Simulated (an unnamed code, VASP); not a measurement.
Two plane-wave programs on GaB2As3

```
B Ga As
1.0
     3.58266    0.00000    0.00000
    -1.79133    3.10268    0.00000
     0.00000    0.00000    8.92624
B Ga As
2 1 3
Direct
  0.00000 0.00000 0.98847
  0.66667 0.33333 0.68237
  0.33333 0.66667 0.33612
  0.66667 0.33333 0.91474
  0.33333 0.66667 0.60832
  0.00000 0.00000 0.21998
```

Alike in both runs: task single point; functional HSE06; k mesh 6 × 6 × 2; no spin polarisation.

|  | VASP | unnamed code |
| --- | --- | --- |
| version | VASP 6.6.1 | unnamed code |
| potentials or method | VASP PAW PBE potentials, release 64 (B, Ga_d, As) | plane waves, PAW |
| plane-wave cutoff (eV) | 520 | 420 |
| occupations | gaussian, width 0.01 eV | fixed |
| valence electrons in the cell | 34 | 64 |

The unnamed code gave:

```
gap on the k mesh at the Fermi level (eV) : 0.95
pressure (GPa)                            : -0.3
rms of the force components (eV/Å)        : 0.051
```

Task: Estimate VASP's values.

Result: gap on the k mesh at the Fermi level (eV): 0.96; pressure (GPa): -0.6; rms of the force components (eV/Å): 0.044.

Atom by atom the forces differ by 0.011 eV/Å (rms over components). VASP's potentials hold 34 valence electrons a cell and the unnamed code's 64, so a difference there can come from the potentials and not from the codes. The unnamed code's warnings: stress exchange threshold loose, stress scf threshold loose.

How long it took:

- unnamed code: 87 s of wall time on 4 threads of an Arm Neoverse V1, started by `dft run input.yaml --threads 4 --pin off --max-ram 6451MiB --backend cpu --events-out ev --progress --plain --runs-dir out`.

Each run was timed once on a shared host, so it is rough. A run may also have computed things that aren't shown. The unnamed code was a development build.
